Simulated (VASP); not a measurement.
# Mn (Im-3m) in VASP: further runs, part 2 of 2

VASP 6.6.1. Earlier steps stand in the parts before.

### Step 3. Single point, PBE, collinear spin, ferromagnetic start (12.07 Å³/atom)

This run uses another cell than the first one, of 12.07 Å³/atom.

Input file INCAR:

```
  PREC = Accurate
  ENCUT = 520
  EDIFF = 1E-6
  ISMEAR = -1
  SIGMA = 0.05
  LREAL = False
  LASPH = True
  NELM = 150
  ALGO = Normal
  ISIF = 2
  LWAVE = False
  LCHARG = True
  ISPIN = 2
  MAGMOM = -0.785 -0.785
  LORBIT = 11
  LMAXMIX = 4
  GGA = PE
  LELF = True
  LVHAR = True
  NBANDS = 24
```

Input file KPOINTS:

```
Automatic mesh
0
Gamma
  13 13 13
```

Input file POSCAR:

```
Mn
1.0
    2.8900974555      0.0000000000      0.0000000000
    0.0000000000      2.8900974555      0.0000000000
    0.0000000000      0.0000000000      2.8900974555
Mn
2
Direct
    0.0000000000      0.0000000000      0.0000000000
    0.5000000000      0.5000000000      0.5000000000
```

Potentials or basis: VASP PAW PBE potentials, release 64 (Mn_pv).

Command:

```console
cat potpaw_PBE.64/Mn_pv/POTCAR > POTCAR
mpirun -np 1 vasp_std > vasp.out
```

OUTCAR:

```text
PREC = Accurate
   ENCUT = 520
   EDIFF = 1E-6
   ISMEAR = -1
   LREAL = False
   LASPH = True
   NELM = 150
   ISIF = 2
   ISPIN = 2
   LORBIT = 11
   GGA = PE

 ion  position               nearest neighbor table
   1  0.000  0.000  0.000-   2 2.50   2 2.50   2 2.50   2 2.50   2 2.50   2 2.50   2 2.50   2 2.50

   2  0.500  0.500  0.500-   1 2.50   1 2.50   1 2.50   1 2.50   1 2.50   1 2.50   1 2.50   1 2.50

  LATTYP: Found a simple cubic cell.
 ALAT       =     2.8900974555

  Lattice vectors:

 A1 = (   2.8900974555,   0.0000000000,   0.0000000000)
 A2 = (   0.0000000000,   2.8900974555,   0.0000000000)
 A3 = (   0.0000000000,   0.0000000000,   2.8900974555)

Analysis of symmetry for initial positions (statically):
=====================================================================
 Subroutine PRICEL returns following result:

  LATTYP: Found a body centered cubic cell.
 ALAT       =     2.8900974555
[... 12 lines left out ...]
 Subroutine GETGRP returns: Found 48 space group operations
 (whereof 48 operations were pure point group operations)
 out of a pool of 48 trial point group operations.

The static configuration has the point symmetry O_h .

Analysis of symmetry for dynamics (positions and initial velocities):
=====================================================================
 Subroutine PRICEL returns following result:

  LATTYP: Found a body centered cubic cell.
 ALAT       =     2.8900974555
[... 12 lines left out ...]
 Subroutine GETGRP returns: Found 48 space group operations
 (whereof 48 operations were pure point group operations)
 out of a pool of 48 trial point group operations.

The dynamic configuration has the point symmetry O_h .

Analysis of structural, dynamic, and magnetic symmetry:
=====================================================================
 Subroutine PRICEL returns following result:

  LATTYP: Found a body centered cubic cell.
 ALAT       =     2.8900974555
[... 12 lines left out ...]
 Subroutine GETGRP returns: Found 48 space group operations
 (whereof 48 operations were pure point group operations)
 out of a pool of 48 trial point group operations.

The overall configuration has the point symmetry O_h .

 Subroutine INISYM returns: Found 48 space group operations
 (whereof 48 operations are pure point group operations),
 and found     2 'primitive' translations

----------------------------------------------------------------------------------------

                                     Primitive cell

  volume of cell :      12.0700

  direct lattice vectors                    reciprocal lattice vectors
     1.445048728  1.445048728 -1.445048728     0.346009093  0.346009093  0.000000000
    -1.445048728  1.445048728  1.445048728     0.000000000  0.346009093  0.346009093
     1.445048728 -1.445048728  1.445048728     0.346009093  0.000000000  0.346009093

  length of vectors
     2.502897816  2.502897816  2.502897816     0.489330752  0.489330752  0.489330752

  position of ions in fractional coordinates (direct lattice)
     0.000000000  0.000000000  0.000000000

  ion indices of the primitive-cell ions
   primitive index   ion index
                 1           1

----------------------------------------------------------------------------------------

 KPOINTS: Automatic mesh

Automatic generation of k-mesh.
[... 54 lines left out ...]
   NGX,Y,Z   is equivalent  to a cutoff of  13.81, 13.81, 13.81 a.u.
   NGXF,Y,Z  is equivalent  to a cutoff of  27.61, 27.61, 27.61 a.u.
 SYSTEM =  unknown system
   PREC   = accura    normal or accurate (medium, high low for compatibility)
   ISTART =      0    job   : 0-new  1-cont  2-samecut
   ICHARG =      2    charge: 1-file 2-atom 10-const
   ISPIN  =      2    spin polarized calculation?
   LNONCOLLINEAR =      F non collinear calculations
   LSORBIT =      F    spin-orbit coupling
   LASPH  =      T    aspherical Exc in radial PAW
   ENCUT  =  520.0 eV  38.22 Ry    6.18 a.u.   5.37  5.37  5.37*2*pi/ulx,y,z
   NELM   =    150;   NELMIN=  2; NELMDL= -5     # of ELM steps
   EDIFF  = 0.1E-05   stopping-criterion for ELM
   LREAL  =      F    real-space projection
   EDIFFG = 0.1E-04   stopping-criterion for IOM
   NSW    =      0    number of steps for IOM
   IBRION =     -1    ionic relax: 0-MD 1-quasi-New 2-CG
   NFREE  =      0    steps in history (QN), initial steepest desc. (CG)
   ISIF   =      2    stress and relaxation
   ISYM   =      2    0-nonsym 1-usesym 2-fastsym
   POTIM  = 0.5000    time-step for ionic-motion
   TEBEG  =    0.0;   TEEND  =   0.0 temperature during run
   PSTRESS=    0.0 pullay stress
   NELECT =      26.0000    total number of electrons
   NUPDOWN=      -1.0000    fix difference up-down
   EMIN   =  10.00;   EMAX   =-10.00  energy-range for DOS
   EFERMI =   0.00;   METHOD = LEGACY
   ISMEAR =    -1;   SIGMA  =   0.05  broadening in eV -4-tet -1-fermi 0-gaus
   EFERMI_NEDOS =   21; number of points for ismear=-14 and -15
   IALGO  =     38    algorithm
   IMIX   =      4    mixing-type and parameters
     AMIX     =   0.40;   BMIX     =  1.00
     AMIX_MAG =   1.60;   BMIX_MAG =  1.00
  volume/ion in A,a.u.               =      12.07        81.45
  Fermi-wavevector in a.u.,A,eV,Ry     =   1.678109  3.171166 38.314677  2.816049
  Thomas-Fermi vector in A             =   2.762256
   LORBIT       =     11    0 simple, 1 ext, 2 COOP (PROOUT), +10 PAW based schemes
   GGA     = PE    functional components
   LHFCALC =     F    Hartree Fock is set to
   AEXX    =    0.0000 exact exchange contribution
   IVDW    =     0    specifies the selected vdW correction
   LEPSILON=     F    determine dielectric tensor
   LRPA    =     F    only Hartree local field effects (RPA)
 spin polarized calculation
  energy-cutoff  :      520.00
  volume of cell :       24.14
 maximum number of plane-waves:       669
 NGX is ok and might be reduce to    24

 number of electron      25.9999981 magnetization      -2.0730168

 Free energy of the ion-electron system (eV)
  ---------------------------------------------------
  ext. energy  EPLUGINS =         0.00000000
  ---------------------------------------------------
  free energy    TOTEN  =       -17.57279473 eV

  energy without entropy =      -17.53395217  energy(sigma->0) =      -17.55337345

 E-fermi :   9.0778     XC(G=0): -13.3225

 val. band max:        9.0756136730   @ k =   0.3077   0.3077   0.3077
 cond. band min:       9.0797467384   @ k =   0.2308   0.1538   0.0000
 fundamental gap:      0.0041330654
 Fermi energy:         9.0777511830

 spin component 1

 k-point     1 :       0.0000    0.0000    0.0000
  band No.  band energies     occupation
      1     -38.4646      1.00000
      2     -38.4646      1.00000
      3     -38.4646      1.00000
      4     -38.0862      1.00000
      5     -38.0862      1.00000
      6     -38.0862      1.00000
[... 637 lines left out ...]
     23      27.4790      0.00000
     24      30.2479      0.00000

 [... further k-points ...]

 spin component 2

 k-point     1 :       0.0000    0.0000    0.0000
  band No.  band energies     occupation
      1     -39.6332      1.00000
      2     -39.6332      1.00000
      3     -39.6332      1.00000
      4     -39.2707      1.00000
      5     -39.2707      1.00000
      6     -39.2707      1.00000
[... 637 lines left out ...]
     23      27.3841      0.00000
     24      29.9425      0.00000

 [... further k-points ...]
[... 5 lines left out ...]
  --------------------------------------------------------------------------------------
  -------------------------------------------------------------------------------------
  Total       -2.9424792     -2.9424792     -2.9424792     -0.0000000      0.0000000      0.0000000
  in kB     -195.2929290   -195.2929290   -195.2929290     -0.0000000      0.0000000      0.0000000
  external PRESSURE =    -195.2929290 kB  Pullay stress =       0.0000000 kB

 VOLUME and BASIS-vectors are now :
 -----------------------------------------------------------------------------
  energy-cutoff  :      520.00
  volume of cell :       24.14
      direct lattice vectors                 reciprocal lattice vectors
     2.890097455  0.000000000  0.000000000     0.346009093  0.000000000  0.000000000
     0.000000000  2.890097455  0.000000000     0.000000000  0.346009093  0.000000000
     0.000000000  0.000000000  2.890097455     0.000000000  0.000000000  0.346009093

 POSITION                                       TOTAL-FORCE (eV/Angst)
 -----------------------------------------------------------------------------------
      0.00000      0.00000      0.00000        -0.000000     -0.000000     -0.000000
      1.44505      1.44505      1.44505         0.000000      0.000000      0.000000
 -----------------------------------------------------------------------------------
    total drift:                                0.000000      0.000000     -0.000000

  FREE ENERGIE OF THE ION-ELECTRON SYSTEM (eV)
  ---------------------------------------------------
  free  energy   TOTEN  =       -17.5727947267 eV

  energy  without entropy=      -17.5339521692  energy(sigma->0) =      -17.55337345

 total charge

# of ion       s       p       d       tot
------------------------------------------
    1        0.376   6.334   5.061  11.771
    2        0.376   6.334   5.061  11.771
--------------------------------------------------
tot          0.752  12.668  10.122  23.542

 magnetization (x)

# of ion       s       p       d       tot
------------------------------------------
    1        0.005   0.016  -1.066  -1.044
    2        0.005   0.016  -1.066  -1.044
--------------------------------------------------
tot          0.011   0.033  -2.131  -2.087
```

Run time: 28 s. Hardware: 1 thread of Intel Xeon 6975P-C (Granite Rapids), shared host; peak memory 0.19 GiB.

What came out:

```
Free energy                                           : -17.5728 eV
Pressure                                              : -19.5 GPa
Net moment                                            : -2.07 μB per cell
Site moments                                          : Mn -1.04 μB
Valence electrons inside the program's atomic spheres : Mn 11.77
```

Caveat: the cell stands under tension.
